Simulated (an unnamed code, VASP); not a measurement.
RbBr: VASP beside the unnamed code

```
Rb Br
1.0
     4.12425    0.00000    0.00000
     0.00000    4.12425    0.00000
     0.00000    0.00000    4.12425
Rb Br
1 1
Direct
  0.00000 0.00000 0.00000
  0.50000 0.50000 0.50000
```

Alike in both runs: task single point; functional HSE06; k mesh 4 × 4 × 4; no spin polarisation.

|  | VASP | unnamed code |
| --- | --- | --- |
| version | VASP 6.6.1 | unnamed code |
| potentials or method | VASP PAW PBE potentials, release 64 (Rb_sv, Br) | plane waves |
| plane-wave cutoff (eV) | 520 | 420 |
| occupations | gaussian, width 0.01 eV | fixed |
| valence electrons in the cell | 16 | 16 |

```csv
,VASP,unnamed code,unnamed code less VASP
gap on the k mesh at the Fermi level (eV),5.27,5.27,-0.001
pressure (GPa),0.5,0.5,0.00
```

The unnamed code's warnings: stress exchange threshold loose, stress scf threshold loose.

Run times:

- unnamed code: 9.7 s of wall time on 4 threads of an Arm Neoverse N1, started by `dft run input.yaml --threads 4 --pin off --max-ram 4608MiB --backend cpu --events-out ev --progress --plain --runs-dir out`.

Each run was timed once on a host shared with other jobs, which can slow it. A time includes anything else that the run computed. The unnamed code was a development build.
